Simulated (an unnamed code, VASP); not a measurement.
# Ru: VASP beside the unnamed code

File INCAR:

```
PREC = Accurate
ENCUT = 520
EDIFF = 1E-6
ISMEAR = -1
SIGMA = 0.1
LREAL = False
LASPH = True
NELM = 100
ALGO = Normal
ISIF = 2
LWAVE = False
LCHARG = False
NBANDS = 13
```

The input KPOINTS:

```
Automatic mesh
0
Gamma
  17 17 17
```

POSCAR

```
Ru
1.0
   -1.5581175410      1.5581175410      1.5581175410
    1.5581175410     -1.5581175410      1.5581175410
    1.5581175410      1.5581175410     -1.5581175410
Ru
1
Direct
    0.0000000000      0.0000000000      0.0000000000
```

Input for the unnamed code:

```yaml
crystal:
  lattice:
    - [-1.558117541, 1.558117541, 1.558117541]
    - [1.558117541, -1.558117541, 1.558117541]
    - [1.558117541, 1.558117541, -1.558117541]
  atoms:
    - { symbol: Ru, position: [0.0, 0.0, 0.0] }
hamiltonian:
  xc: lda
  pseudopotentials:
    kind: paw
    paw:
      Ru: "pseudopotentials/Ru.paw"
basis:
  ecutwfc: 420
  fft_grid_basis: typed
kpoints:
  mp_grid: { grid: [17, 17, 17], shift: [0, 0, 0] }
magnetization:
  spin_polarized: false
scf:
  occupations: { method: fermi_dirac, width: 0.1 }
  lower_state_search: "off"
output:
  stress: true
```

Alike in both runs: task single point; functional LDA; k mesh 17 × 17 × 17; occupations fermi-dirac, width 0.1 eV; no spin polarisation.

|  | VASP | unnamed code |
| --- | --- | --- |
| version | VASP 6.6.1 | unnamed code |
| potentials or method | VASP PAW LDA potentials, release 64 (Ru_pv), cutoff 520 eV | plane waves (420 eV) with PAW, scalar-relativistic |
| valence electrons in the cell | 14 | 16 |

VASP gave:

| Property | Result |
| --- | --- |
| pressure (GPa) | -27.7 |

Question: What did the unnamed code give for the same quantities?

Answer: Pressure (GPa): -28.2.

LDA's correlation is that of Perdew and Zunger in VASP and of Perdew and Wang (1992) in the unnamed code. VASP's potentials hold 14 valence electrons a cell and the unnamed code's 16, so a difference there can come from the potentials and not from the codes.

Cost of the runs:

|  | VASP | unnamed code |
| --- | --- | --- |
| wall time | not given | 1.1 s |
| run on | 1 core | 2 threads |
| processor | Intel Xeon 8259CL | Arm Neoverse V1 |
| launch command | `mpirun -np 1 vasp_std > vasp.out` | not recorded |

Each time is that of a single run on a host shared with other jobs, which can slow it. A run may also have computed things that aren't shown. The unnamed code was a development build.
